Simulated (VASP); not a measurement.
Input of a VASP 6.6.1 run:

INCAR

```
SYSTEM = ZnSe
PREC = Accurate
ENCUT = 500
EDIFF = 1E-6
ISMEAR = 0
SIGMA = 0.02
LREAL = .FALSE.
LASPH = .TRUE.
NELM = 120
ALGO = Normal
ISIF = 2
LWAVE = .FALSE.
LCHARG = .FALSE.
GGA = PE
NBANDS = 16
GGA_COMPAT = .FALSE.
```

Contents of KPOINTS:

```
Automatic mesh
0
G
  6 6 6
  0 0 0
```

POSCAR

```
ZnSe
1.0
    0.0141690000      2.8338000000      2.8338000000
    2.8338000000      0.0141690000      2.8338000000
    2.8479690000      2.8479690000      0.0000000000
Zn Se
1 1
Direct
    0.0000000000      0.0000000000      0.0000000000
    0.2500000000      0.2500000000      0.2500000000
```

Potentials or basis: VASP PAW PBE potentials, release 64 (Zn, Se).

Command:

```sh
$ cat potpaw_PBE.64/Zn/POTCAR potpaw_PBE.64/Se/POTCAR > POTCAR
$ mpirun -np 1 vasp_std > vasp.out
```

(1) Estimate the band gap on the k mesh.

(2) Estimate the largest force.

(3) Estimate the pressure.

Answers

(1) 1.27 eV, direct.

(2) 0.059 eV/Å.

(3) 2.4 GPa.

Run time: the PBE single point behind this (2 atoms in its input) needed 68 s on one MPI rank of AMD EPYC 7R13. The host was shared with other jobs.
